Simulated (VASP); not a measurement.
# Pb (P6_3/mmc) in VASP: single point with PBE

Aim: the single point of Pb with PBE.

All numbers are computed with VASP 6.6.1; they aren't measurements. Logs are shortened: lines on timing, memory, paths and dates and some standing lists are left out, and cuts for length are marked.

### Step 1. The cell of the first run

The structure is hexagonal, space group P6_3/mmc (No. 194). Conventional cell: a = 3.538 Å, b = 3.538 Å, c = 5.892 Å, α = 90.00°, β = 90.00°, γ = 120.00°. Pb (site symmetry -6m2) has 12 Pb at 3.54 to 3.58 Å within 4.6 Å.

This isn't the form of Pb at room conditions, which is fcc.

### Step 2. Single point, PBE

INCAR

```
SYSTEM = Pb
PREC = Accurate
ENCUT = 520
EDIFF = 1E-7
ISMEAR = 0
SIGMA = 0.1
LREAL = .FALSE.
LASPH = .TRUE.
NELM = 60
ALGO = Normal
ISIF = 2
LWAVE = .FALSE.
LCHARG = .TRUE.
GGA = PE
LELF = .TRUE.
LVHAR = .TRUE.
NBANDS = 21
```

KPOINTS

```
Automatic mesh
0
G
  12 12 8
  0 0 0
```

POSCAR

```
Pb
1.0
    3.5376439870      0.0000000000      0.0000000000
   -1.7688219935      3.0636895623      0.0000000000
    0.0000000000      0.0000000000      5.8918891721
Pb
2
Direct
    0.3333333333      0.6666666667      0.2500000000
    0.6666666667      0.3333333333      0.7500000000
```

Potentials or basis: VASP PAW PBE potentials, release 64 (Pb_d).

On the command line:

```
$ cat potpaw_PBE.64/Pb_d/POTCAR > POTCAR
$ mpirun -np 1 vasp_std > vasp.out
```

OUTCAR:

```text
SYSTEM = Pb
   PREC = Accurate
   ENCUT = 520
   EDIFF = 1E-7
   ISMEAR = 0
   LREAL = .FALSE.
   LASPH = .TRUE.
   NELM = 60
   ISIF = 2
   GGA = PE

 ion  position               nearest neighbor table
   1  0.333  0.667  0.250-   2 3.58   2 3.58   2 3.58   2 3.58   2 3.58   2 3.58
   2  0.667  0.333  0.750-   1 3.58   1 3.58   1 3.58   1 3.58   1 3.58   1 3.58

  LATTYP: Found a hexagonal cell.
 ALAT       =     3.5376439870
 C/A-ratio  =     1.6654839192

  Lattice vectors:

 A1 = (   3.5376439870,   0.0000000000,   0.0000000000)
 A2 = (  -1.7688219935,   3.0636895623,   0.0000000000)
 A3 = (   0.0000000000,   0.0000000000,   5.8918891721)

Analysis of symmetry for initial positions (statically):
=====================================================================
 Subroutine PRICEL returns:
 Original cell was already a primitive cell.

 Routine SETGRP: Setting up the symmetry group for a
 hexagonal supercell.

 Subroutine GETGRP returns: Found 24 space group operations
 (whereof 12 operations were pure point group operations)
 out of a pool of 24 trial point group operations.

The static configuration has the point symmetry D_3d.
 The point group associated with its full space group is D_6h.

Analysis of symmetry for dynamics (positions and initial velocities):
=====================================================================
 Subroutine PRICEL returns:
 Original cell was already a primitive cell.

 Routine SETGRP: Setting up the symmetry group for a
 hexagonal supercell.

 Subroutine GETGRP returns: Found 24 space group operations
 (whereof 12 operations were pure point group operations)
 out of a pool of 24 trial point group operations.

The dynamic configuration has the point symmetry D_3d.
 The point group associated with its full space group is D_6h.

 Subroutine INISYM returns: Found 24 space group operations
 (whereof 12 operations are pure point group operations),
 and found     1 'primitive' translations

----------------------------------------------------------------------------------------

                                     Primitive cell

  volume of cell :      63.8577

  direct lattice vectors                    reciprocal lattice vectors
     3.537643987  0.000000000  0.000000000     0.282674007  0.163201914  0.000000000
    -1.768821994  3.063689562  0.000000000     0.000000000  0.326403828  0.000000000
     0.000000000  0.000000000  5.891889172     0.000000000  0.000000000  0.169724849

  length of vectors
     3.537643987  3.537643987  5.891889172     0.326403828  0.326403828  0.169724849

  position of ions in fractional coordinates (direct lattice)
     0.333333333  0.666666667  0.250000000
     0.666666667  0.333333333  0.750000000

  ion indices of the primitive-cell ions
   primitive index   ion index
                 1           1
                 2           2

----------------------------------------------------------------------------------------

 KPOINTS: Automatic mesh

Automatic generation of k-mesh.
 Grid dimensions read from file:
 generate k-points for:   12   12    8

 Generating k-lattice:

  Cartesian coordinates                     Fractional coordinates (reciprocal lattice)
     0.023556167  0.013600159  0.000000000     0.083333333  0.000000000  0.000000000
     0.000000000  0.027200319  0.000000000     0.000000000  0.083333333  0.000000000
     0.000000000  0.000000000  0.021215606     0.000000000  0.000000000  0.125000000

  Length of vectors
     0.027200319  0.027200319  0.021215606

  Shift w.r.t. Gamma in fractional coordinates (k-lattice)
     0.000000000  0.000000000  0.000000000

 Subroutine IBZKPT returns following result:
 ===========================================

 Found     95 irreducible k-points:

 Following reciprocal coordinates:
            Coordinates               Weight
  0.000000  0.000000  0.000000      1.000000
  0.083333  0.000000  0.000000      6.000000
  0.166667 -0.000000  0.000000      6.000000
  0.250000  0.000000  0.000000      6.000000
  0.333333  0.000000  0.000000      6.000000
  0.416667 -0.000000  0.000000      6.000000
[... 16 lines left out ...]
  0.250000  0.000000  0.125000     12.000000
  0.333333  0.000000  0.125000     12.000000
 [... further k-points ...]
   k-points           NKPTS =     95   k-points in BZ     NKDIM =     95   number of bands    NBANDS=     21
   number of dos      NEDOS =    301   number of ions     NIONS =      2
   total plane-waves  NPLWV =  37632
   dimension x,y,z NGX =    28 NGY =   28 NGZ =   48
   dimension x,y,z NGXF=    56 NGYF=   56 NGZF=   96
   ions per type =               2
   NGX,Y,Z   is equivalent  to a cutoff of  13.16, 13.16, 13.54 a.u.
   NGXF,Y,Z  is equivalent  to a cutoff of  26.32, 26.32, 27.09 a.u.
 SYSTEM =  Pb
   PREC   = accura    normal or accurate (medium, high low for compatibility)
   ISTART =      0    job   : 0-new  1-cont  2-samecut
   ICHARG =      2    charge: 1-file 2-atom 10-const
   ISPIN  =      1    spin polarized calculation?
   LNONCOLLINEAR =      F non collinear calculations
   LSORBIT =      F    spin-orbit coupling
   LASPH  =      T    aspherical Exc in radial PAW
   ENCUT  =  520.0 eV  38.22 Ry    6.18 a.u.   6.58  6.58 10.96*2*pi/ulx,y,z
   NELM   =     60;   NELMIN=  2; NELMDL= -5     # of ELM steps
   EDIFF  = 0.1E-06   stopping-criterion for ELM
   LREAL  =      F    real-space projection
   EDIFFG = 0.1E-05   stopping-criterion for IOM
   NSW    =      0    number of steps for IOM
   IBRION =     -1    ionic relax: 0-MD 1-quasi-New 2-CG
   NFREE  =      0    steps in history (QN), initial steepest desc. (CG)
   ISIF   =      2    stress and relaxation
   ISYM   =      2    0-nonsym 1-usesym 2-fastsym
   POTIM  = 0.5000    time-step for ionic-motion
   TEBEG  =    0.0;   TEEND  =   0.0 temperature during run
   PSTRESS=    0.0 pullay stress
   NELECT =      28.0000    total number of electrons
   NUPDOWN=      -1.0000    fix difference up-down
   EMIN   =  10.00;   EMAX   =-10.00  energy-range for DOS
   EFERMI =   0.00;   METHOD = LEGACY
   ISMEAR =     0;   SIGMA  =   0.10  broadening in eV -4-tet -1-fermi 0-gaus
   EFERMI_NEDOS =   21; number of points for ismear=-14 and -15
   IALGO  =     38    algorithm
   IMIX   =      4    mixing-type and parameters
     AMIX     =   0.40;   BMIX     =  1.00
     AMIX_MAG =   1.60;   BMIX_MAG =  1.00
  volume/ion in A,a.u.               =      31.93       215.47
  Fermi-wavevector in a.u.,A,eV,Ry     =   1.243721  2.350292 21.046068  1.546842
  Thomas-Fermi vector in A             =   2.378019
   LORBIT       =      0    0 simple, 1 ext, 2 COOP (PROOUT), +10 PAW based schemes
   GGA     = PE    functional components
   LHFCALC =     F    Hartree Fock is set to
   AEXX    =    0.0000 exact exchange contribution
   IVDW    =     0    specifies the selected vdW correction
   LEPSILON=     F    determine dielectric tensor
   LRPA    =     F    only Hartree local field effects (RPA)
 non-spin polarized calculation
 Gauss-broadening in eV      SIGMA  =   0.10
  energy-cutoff  :      520.00
  volume of cell :       63.86
 maximum number of plane-waves:      1761
 NGX is ok and might be reduce to    28
   NGX = 13   NGY = 13   NGZ = 21

 number of electron      27.9999994 magnetization

 Free energy of the ion-electron system (eV)
  ---------------------------------------------------
  ext. energy  EPLUGINS =         0.00000000
  ---------------------------------------------------
  free energy    TOTEN  =        -7.09863593 eV

  energy without entropy =       -7.09037621  energy(sigma->0) =       -7.09450607

 E-fermi :   6.6760     XC(G=0):  -9.9408

 val. band max:        6.6557478200   @ k =   0.2500   0.0833   0.2500
 cond. band min:       6.6772857756   @ k =   0.2500   0.0000   0.0000
 fundamental gap:      0.0215379556
 Fermi energy:         6.6760336208

 k-point     1 :       0.0000    0.0000    0.0000
  band No.  band energies     occupation
      1     -10.3480      2.00000
      2     -10.3383      2.00000
      3     -10.3106      2.00000
      4     -10.3106      2.00000
      5     -10.2945      2.00000
      6     -10.2945      2.00000
[... 13 lines left out ...]
     20      15.7987      0.00000
     21      17.7547      0.00000

 k-point     2 :       0.0833    0.0000    0.0000
  band No.  band energies     occupation
      1     -10.3469      2.00000
      2     -10.3351      2.00000
      3     -10.3041      2.00000
      4     -10.2958      2.00000
      5     -10.2912      2.00000
      6     -10.2801      2.00000
[... 13 lines left out ...]
     20      16.2961      0.00000
     21      17.4267      0.00000

 k-point     3 :       0.1667   -0.0000    0.0000
  band No.  band energies     occupation
      1     -10.3670      2.00000
      2     -10.3124      2.00000
      3     -10.3021      2.00000
      4     -10.2653      2.00000
      5     -10.2584      2.00000
      6     -10.2564      2.00000
[... 13 lines left out ...]
     20      16.3290      0.00000
     21      17.1669      0.00000

 k-point     4 :       0.2500    0.0000    0.0000
  band No.  band energies     occupation
      1     -10.3961      2.00000
      2     -10.3164      2.00000
      3     -10.2957      2.00000
      4     -10.2733      2.00000
      5     -10.2732      2.00000
      6     -10.2055      2.00000
[... 13 lines left out ...]
     20      15.7006      0.00000
     21      16.9259      0.00000

 k-point     5 :       0.3333    0.0000    0.0000
  band No.  band energies     occupation
      1     -10.4241      2.00000
      2     -10.3298      2.00000
      3     -10.3286      2.00000
      4     -10.2892      2.00000
      5     -10.2381      2.00000
      6     -10.2009      2.00000
[... 13 lines left out ...]
     20      15.2829      0.00000
     21      16.6275      0.00000
[... 382 lines left out ...]
     20      16.2669      0.00000
     21      17.4737      0.00000

 k-point    22 :       0.1667   -0.0000    0.1250
  band No.  band energies     occupation
      1     -10.3655      2.00000
      2     -10.3139      2.00000
      3     -10.3098      2.00000
      4     -10.2743      2.00000
      5     -10.2693      2.00000
      6     -10.2431      2.00000
[... 13 lines left out ...]
     20      16.2376      0.00000
     21      16.5516      0.00000

 k-point    23 :       0.2500    0.0000    0.1250
  band No.  band energies     occupation
      1     -10.3938      2.00000
      2     -10.3205      2.00000
      3     -10.3106      2.00000
      4     -10.2697      2.00000
      5     -10.2573      2.00000
      6     -10.2135      2.00000
[... 13 lines left out ...]
     20      15.2016      0.00000
     21      16.2583      0.00000

 k-point    24 :       0.3333    0.0000    0.1250
  band No.  band energies     occupation
      1     -10.4210      2.00000
      2     -10.3370      2.00000
      3     -10.3329      2.00000
      4     -10.2829      2.00000
      5     -10.2311      2.00000
      6     -10.2129      2.00000
[... 13 lines left out ...]
     20      14.7422      0.00000
     21      16.4609      0.00000

 [... further k-points ...]
[... 5 lines left out ...]
  --------------------------------------------------------------------------------------
  -------------------------------------------------------------------------------------
  Total       -0.0360861     -0.0360861     -0.0233930      0.0000000      0.0000000      0.0000000
  in kB       -0.9053926     -0.9053926     -0.5869262      0.0000000      0.0000000      0.0000000
  external PRESSURE =      -0.7992371 kB  Pullay stress =       0.0000000 kB

 VOLUME and BASIS-vectors are now :
 -----------------------------------------------------------------------------
  energy-cutoff  :      520.00
  volume of cell :       63.86
      direct lattice vectors                 reciprocal lattice vectors
     3.537643987  0.000000000  0.000000000     0.282674007  0.163201914  0.000000000
    -1.768821994  3.063689562  0.000000000     0.000000000  0.326403828  0.000000000
     0.000000000  0.000000000  5.891889172     0.000000000  0.000000000  0.169724849

 POSITION                                       TOTAL-FORCE (eV/Angst)
 -----------------------------------------------------------------------------------
     -0.00000      2.04246      1.47297        -0.000000      0.000000      0.000000
      1.76882      1.02123      4.41892         0.000000     -0.000000      0.000000
 -----------------------------------------------------------------------------------
    total drift:                               -0.000000      0.000000      0.000000

  FREE ENERGIE OF THE ION-ELECTRON SYSTEM (eV)
  ---------------------------------------------------
  free  energy   TOTEN  =        -7.0986359262 eV

  energy  without entropy=       -7.0903762114  energy(sigma->0) =       -7.09450607
```

Wall time 40 s (1 thread of Intel Xeon 6975P-C (Granite Rapids), shared host); peak memory 0.24 GiB.

What came out:

```
Free energy            : -7.0986 eV
Pressure               : -0.1 GPa
Band gap on the k mesh : zero (bands 14 and 15 overlap by 7.43 eV)
```

Caveat: spin-orbit coupling is left out, which moves the levels of the heavy elements.

The gap in the log of VASP goes by the Fermi energy; the results here count the filled bands.